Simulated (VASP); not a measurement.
# P (P6_3/mmc) in VASP: further runs

P is run at these levels: PBE; tasks: single point.

Everything below comes from runs of VASP 6.6.1. Logs are shortened: lines on timing, memory, paths and dates and some standing lists are left out, and cuts for length are marked.

## 1. The cell of the first run

Symmetry: P6_3/mmc, No. 194, hexagonal system. The conventional cell has a = 2.172 Å, b = 2.172 Å, c = 3.555 Å, α = 90.00°, β = 90.00°, γ = 120.00°. P (site symmetry -6m2) has 12 P at 2.17 to 2.18 Å within 2.9 Å.

This isn't the form of P at room conditions, which is orthorhombic.

## 2. Single point, PBE (7.26 Å³/atom)

File POSCAR:

```
P
1.0
    2.1718779420      0.0000000000      0.0000000000
   -1.0859389710      1.8809014717      0.0000000000
    0.0000000000      0.0000000000      3.5548886128
P
2
Direct
    0.3333333333      0.6666666667      0.2500000000
    0.6666666667      0.3333333333      0.7500000000
```

File INCAR.step1:

```
SYSTEM = P
PREC = Accurate
ENCUT = 520
EDIFF = 1E-6
ISMEAR = -1
SIGMA = 0.05
LREAL = .False.
LASPH = .True.
NELM = 60
ALGO = Normal
ISIF = 2
LWAVE = .False.
LCHARG = .True.
GGA = PE
NBANDS = 12
```

File KPOINTS.step1:

```
regular mesh
0
Gamma
  17 17 10
  0 0 0
```

File INCAR.step2:

```
SYSTEM = P
PREC = Accurate
ENCUT = 520
EDIFF = 1E-6
ISMEAR = -5
SIGMA = 0.05
LREAL = .False.
LASPH = .True.
NELM = 60
ALGO = Normal
ISIF = 2
LWAVE = .False.
LCHARG = .False.
GGA = PE
LORBIT = 11
NBANDS = 12
NEDOS = 2001
ICHARG = 11
```

File KPOINTS.step2:

```
regular mesh
0
Gamma
  26 26 15
  0 0 0
```

Potentials or basis: VASP PAW PBE potentials, release 64 (P).

Launch:

```sh
$ cat potpaw_PBE.64/P/POTCAR > POTCAR
$ cp INCAR.step1 INCAR
$ cp KPOINTS.step1 KPOINTS
$ mpirun -np 1 vasp_std > vasp.out
$ cp INCAR.step2 INCAR
$ cp KPOINTS.step2 KPOINTS
$ mpirun -np 1 vasp_std > vasp.out
```

OUTCAR:

```text
SYSTEM = P
   PREC = Accurate
   ENCUT = 520
   EDIFF = 1E-6
   ISMEAR = -5
   LREAL = .False.
   LASPH = .True.
   NELM = 60
   ISIF = 2
   GGA = PE
   LORBIT = 11
   ICHARG = 11

 ion  position               nearest neighbor table
   1  0.333  0.667  0.250-   2 2.18   2 2.18   2 2.18   2 2.18   2 2.18   2 2.18
   2  0.667  0.333  0.750-   1 2.18   1 2.18   1 2.18   1 2.18   1 2.18   1 2.18

  LATTYP: Found a hexagonal cell.
 ALAT       =     2.1718779420
 C/A-ratio  =     1.6367810290

  Lattice vectors:

 A1 = (   2.1718779420,   0.0000000000,   0.0000000000)
 A2 = (  -1.0859389710,   1.8809014717,   0.0000000000)
 A3 = (   0.0000000000,   0.0000000000,   3.5548886128)

Analysis of symmetry for initial positions (statically):
=====================================================================
 Subroutine PRICEL returns:
 Original cell was already a primitive cell.

 Routine SETGRP: Setting up the symmetry group for a
 hexagonal supercell.

 Subroutine GETGRP returns: Found 24 space group operations
 (whereof 12 operations were pure point group operations)
 out of a pool of 24 trial point group operations.

The static configuration has the point symmetry D_3d.
 The point group associated with its full space group is D_6h.

Analysis of symmetry for dynamics (positions and initial velocities):
=====================================================================
 Subroutine PRICEL returns:
 Original cell was already a primitive cell.

 Routine SETGRP: Setting up the symmetry group for a
 hexagonal supercell.

 Subroutine GETGRP returns: Found 24 space group operations
 (whereof 12 operations were pure point group operations)
 out of a pool of 24 trial point group operations.

The dynamic configuration has the point symmetry D_3d.
 The point group associated with its full space group is D_6h.

 Subroutine INISYM returns: Found 24 space group operations
 (whereof 12 operations are pure point group operations),
 and found     1 'primitive' translations

----------------------------------------------------------------------------------------

                                     Primitive cell

  volume of cell :      14.5220

  direct lattice vectors                    reciprocal lattice vectors
     2.171877942  0.000000000  0.000000000     0.460431031  0.265829980  0.000000000
    -1.085938971  1.880901472  0.000000000     0.000000000  0.531659959  0.000000000
     0.000000000  0.000000000  3.554888613     0.000000000  0.000000000  0.281302766

  length of vectors
     2.171877942  2.171877942  3.554888613     0.531659959  0.531659959  0.281302766

  position of ions in fractional coordinates (direct lattice)
     0.333333333  0.666666667  0.250000000
     0.666666667  0.333333333  0.750000000

  ion indices of the primitive-cell ions
   primitive index   ion index
                 1           1
                 2           2

----------------------------------------------------------------------------------------

 KPOINTS: regular mesh

Automatic generation of k-mesh.
 Grid dimensions read from file:
 generate k-points for:   26   26   15

 Generating k-lattice:

  Cartesian coordinates                     Fractional coordinates (reciprocal lattice)
     0.017708886  0.010224230  0.000000000     0.038461538  0.000000000  0.000000000
     0.000000000  0.020448460  0.000000000     0.000000000  0.038461538  0.000000000
     0.000000000  0.000000000  0.018753518     0.000000000  0.000000000  0.066666667

  Length of vectors
     0.020448460  0.020448460  0.018753518

  Shift w.r.t. Gamma in fractional coordinates (k-lattice)
     0.000000000  0.000000000  0.000000000

 TETIRR: Found   9997 inequivalent tetrahedra from    60840

 Subroutine IBZKPT returns following result:
 ===========================================

 Found    560 irreducible k-points:

 Following reciprocal coordinates:
            Coordinates               Weight
  0.000000  0.000000  0.000000      1.000000
  0.038462  0.000000  0.000000      6.000000
  0.076923  0.000000  0.000000      6.000000
  0.115385 -0.000000  0.000000      6.000000
  0.153846 -0.000000  0.000000      6.000000
  0.192308  0.000000  0.000000      6.000000
[... 16 lines left out ...]
  0.346154  0.038462  0.000000     12.000000
  0.384615  0.038462  0.000000     12.000000
 [... further k-points ...]
   k-points           NKPTS =    560   k-points in BZ     NKDIM =    560   number of bands    NBANDS=     12
   number of dos      NEDOS =   2001   number of ions     NIONS =      2
   total plane-waves  NPLWV =   7168
   dimension x,y,z NGX =    16 NGY =   16 NGZ =   28
   dimension x,y,z NGXF=    32 NGYF=   32 NGZF=   56
   ions per type =               2
   NGX,Y,Z   is equivalent  to a cutoff of  12.25, 12.25, 13.09 a.u.
   NGXF,Y,Z  is equivalent  to a cutoff of  24.49, 24.49, 26.19 a.u.
 SYSTEM =  P
   PREC   = accura    normal or accurate (medium, high low for compatibility)
   ISTART =      0    job   : 0-new  1-cont  2-samecut
   ICHARG =     11    charge: 1-file 2-atom 10-const
   ISPIN  =      1    spin polarized calculation?
   LNONCOLLINEAR =      F non collinear calculations
   LSORBIT =      F    spin-orbit coupling
   LASPH  =      T    aspherical Exc in radial PAW
   ENCUT  =  520.0 eV  38.22 Ry    6.18 a.u.   4.04  4.04  6.61*2*pi/ulx,y,z
   NELM   =     60;   NELMIN=  2; NELMDL=  0     # of ELM steps
   EDIFF  = 0.1E-05   stopping-criterion for ELM
   LREAL  =      F    real-space projection
   EDIFFG = 0.1E-04   stopping-criterion for IOM
   NSW    =      0    number of steps for IOM
   IBRION =     -1    ionic relax: 0-MD 1-quasi-New 2-CG
   NFREE  =      0    steps in history (QN), initial steepest desc. (CG)
   ISIF   =      2    stress and relaxation
   ISYM   =      2    0-nonsym 1-usesym 2-fastsym
   POTIM  = 0.5000    time-step for ionic-motion
   TEBEG  =    0.0;   TEEND  =   0.0 temperature during run
   PSTRESS=    0.0 pullay stress
   NELECT =      10.0000    total number of electrons
   NUPDOWN=      -1.0000    fix difference up-down
   EMIN   =  10.00;   EMAX   =-10.00  energy-range for DOS
   EFERMI =   0.00;   METHOD = LEGACY
   ISMEAR =    -5;   SIGMA  =   0.05  broadening in eV -4-tet -1-fermi 0-gaus
   EFERMI_NEDOS =   21; number of points for ismear=-14 and -15
   IALGO  =     38    algorithm
   IMIX   =      4    mixing-type and parameters
     AMIX     =   0.40;   BMIX     =  1.00
     AMIX_MAG =   1.60;   BMIX_MAG =  1.00
  volume/ion in A,a.u.               =       7.26        49.00
  Fermi-wavevector in a.u.,A,eV,Ry     =   1.445658  2.731898 28.435199  2.089928
  Thomas-Fermi vector in A             =   2.563815
   LORBIT       =     11    0 simple, 1 ext, 2 COOP (PROOUT), +10 PAW based schemes
   GGA     = PE    functional components
   LHFCALC =     F    Hartree Fock is set to
   AEXX    =    0.0000 exact exchange contribution
   IVDW    =     0    specifies the selected vdW correction
   LEPSILON=     F    determine dielectric tensor
   LRPA    =     F    only Hartree local field effects (RPA)
 non-spin polarized calculation
 Fermi weights with tetrahedron method with Bloechl corrections
  energy-cutoff  :      520.00
  volume of cell :       14.52
 maximum number of plane-waves:       401

 number of electron      10.0000001 magnetization

 Free energy of the ion-electron system (eV)
  ---------------------------------------------------
  ext. energy  EPLUGINS =         0.00000000
  ---------------------------------------------------
  free energy    TOTEN  =        -3.09451712 eV

  energy without entropy =       -3.09451712  energy(sigma->0) =       -3.09451712

 E-fermi :  22.9465     XC(G=0): -14.7245

 val. band max:       23.0499736677   @ k =   0.2308   0.0769   0.2667
 cond. band min:      22.7814608518   @ k =   0.2308   0.0385   0.4000
 fundamental gap:     -0.2685128159
 Fermi energy:        22.9464659802

 k-point     1 :       0.0000    0.0000    0.0000
  band No.  band energies     occupation
      1      -2.9499      2.00000
      2       7.6321      2.00000
      3       8.4617      2.00000
      4      32.8106      0.00000
      5      32.8106      0.00000
      6      33.5609      0.00000
      7      33.5609      0.00000
      8      35.2210      0.00000
      9      39.0613      0.00000
     10      39.7553      0.00000
     11      41.3343      0.00000
     12      41.4431      0.00000

 k-point     2 :       0.0385    0.0000    0.0000
  band No.  band energies     occupation
      1      -2.8904      2.00000
      2       7.6874      2.00000
      3       8.5182      2.00000
      4      31.3452      0.00000
      5      31.8648      0.00000
      6      33.6450      0.00000
      7      34.6101      0.00000
      8      35.8896      0.00000
      9      38.9483      0.00000
     10      39.9246      0.00000
     11      40.5627      0.00000
     12      41.0067      0.00000

 k-point     3 :       0.0769    0.0000    0.0000
  band No.  band energies     occupation
      1      -2.7118      2.00000
      2       7.8535      2.00000
      3       8.6870      2.00000
      4      29.1342      0.00000
      5      30.7265      0.00000
      6      33.0821      0.00000
      7      36.0547      0.00000
      8      36.5693      0.00000
      9      38.1652      0.00000
     10      38.7486      0.00000
     11      39.5187      0.00000
     12      40.1477      0.00000

 k-point     4 :       0.1154   -0.0000    0.0000
  band No.  band energies     occupation
      1      -2.4145      2.00000
      2       8.1302      2.00000
      3       8.9667      2.00000
      4      26.8133      0.00000
      5      29.6756      0.00000
      6      32.2263      0.00000
      7      35.9520      0.00000
      8      36.3644      0.00000
      9      37.5554      0.00000
     10      38.3179      0.00000
     11      38.6752      0.00000
     12      39.6955      0.00000

 k-point     5 :       0.1538   -0.0000    0.0000
  band No.  band energies     occupation
      1      -1.9992      2.00000
      2       8.5178      2.00000
      3       9.3546      2.00000
      4      24.5010     -0.10502
      5      28.7242      0.00000
      6      31.2058      0.00000
      7      34.2251      0.00000
      8      34.4885      0.00000
      9      37.6562      0.00000
     10      38.5446      0.00000
     11      38.7432      0.00000
     12      39.4433      0.00000
[... 228 lines left out ...]
      1       0.4145      2.00000
      2      10.7864      2.00000
      3      11.4627      2.00000
      4      17.1029      2.00000
      5      24.8221     -0.05438
      6      26.7699      0.00000
      7      27.1998      0.00000
      8      31.0260      0.00000
      9      34.8037      0.00000
     10      35.2117      0.00000
     11      39.2933      0.00000
     12      40.6651      0.00000

 k-point    22 :       0.3077    0.0385    0.0000
  band No.  band energies     occupation
      1       1.3476      2.00000
      2      11.6695      2.00000
      3      12.0369      2.00000
      4      15.4233      2.00000
      5      23.9724     -0.07105
      6      24.8053     -0.00000
      7      25.8680      0.00000
      8      30.4401      0.00000
      9      34.3791      0.00000
     10      34.6402      0.00000
     11      39.1704      0.00000
     12      40.4686      0.00000

 k-point    23 :       0.3462    0.0385    0.0000
  band No.  band energies     occupation
      1       2.3913      2.00000
      2      11.8860      2.00000
      3      12.6592      2.00000
      4      14.6613      2.00000
      5      22.8568      1.64571
      6      22.9422      0.66121
      7      24.9490      0.00000
      8      29.9782      0.00000
      9      34.0380      0.00000
     10      34.1807      0.00000
     11      39.0261      0.00000
     12      40.2181      0.00000

 k-point    24 :       0.3846    0.0385    0.0000
  band No.  band energies     occupation
      1       3.5430      2.00000
      2      10.6497      2.00000
      3      13.7493      2.00000
      4      15.1719      2.00000
      5      21.1928      2.00000
      6      21.5251      2.12592
      7      24.4172      0.00000
      8      29.6337      0.00000
      9      33.7815      0.00000
     10      33.8350      0.00000
     11      38.8941      0.00000
     12      39.9906      0.00000

 [... further k-points ...]

------------------------ aborting loop because EDIFF is reached ----------------------------------------

  FORCE on cell =-STRESS in cart. coord.  units (eV):
  Direction    XX          YY          ZZ          XY          YZ          ZX
  --------------------------------------------------------------------------------------
  -------------------------------------------------------------------------------------
  Total       21.4317382     21.4317382     21.2260938      0.0000000      0.0000000      0.0000000
  in kB     2364.5065382   2364.5065382   2341.8183384      0.0000000      0.0000000      0.0000000
  external PRESSURE =    2356.9438049 kB  Pullay stress =       0.0000000 kB

 VOLUME and BASIS-vectors are now :
 -----------------------------------------------------------------------------
  energy-cutoff  :      520.00
  volume of cell :       14.52
      direct lattice vectors                 reciprocal lattice vectors
     2.171877942  0.000000000  0.000000000     0.460431031  0.265829980  0.000000000
    -1.085938971  1.880901472  0.000000000     0.000000000  0.531659959  0.000000000
     0.000000000  0.000000000  3.554888613     0.000000000  0.000000000  0.281302766

 POSITION                                       TOTAL-FORCE (eV/Angst)
 -----------------------------------------------------------------------------------
     -0.00000      1.25393      0.88872        -0.000000      0.000000      0.000000
      1.08594      0.62697      2.66617         0.000000     -0.000000     -0.000000
 -----------------------------------------------------------------------------------
    total drift:                               -0.000000      0.000000     -0.000000

  FREE ENERGIE OF THE ION-ELECTRON SYSTEM (eV)
  ---------------------------------------------------
  free  energy   TOTEN  =        -3.0945171155 eV

  energy  without entropy=       -3.0945171155  energy(sigma->0) =       -3.09451712

 total charge

# of ion       s       p       d       tot
------------------------------------------
    1        1.066   1.588   0.000   2.654
    2        1.066   1.588   0.000   2.654
--------------------------------------------------
tot          2.132   3.177   0.000   5.308
```

Run time: 42 s. Hardware: 1 thread of Intel Xeon Platinum 8259CL at 2.50GHz (Skylake/Cascade Lake), shared host; peak memory 0.19 GiB.

Results:

```
Valence electrons inside the program's atomic spheres : P 2.65
```

(Continued in part 2 of 2.)
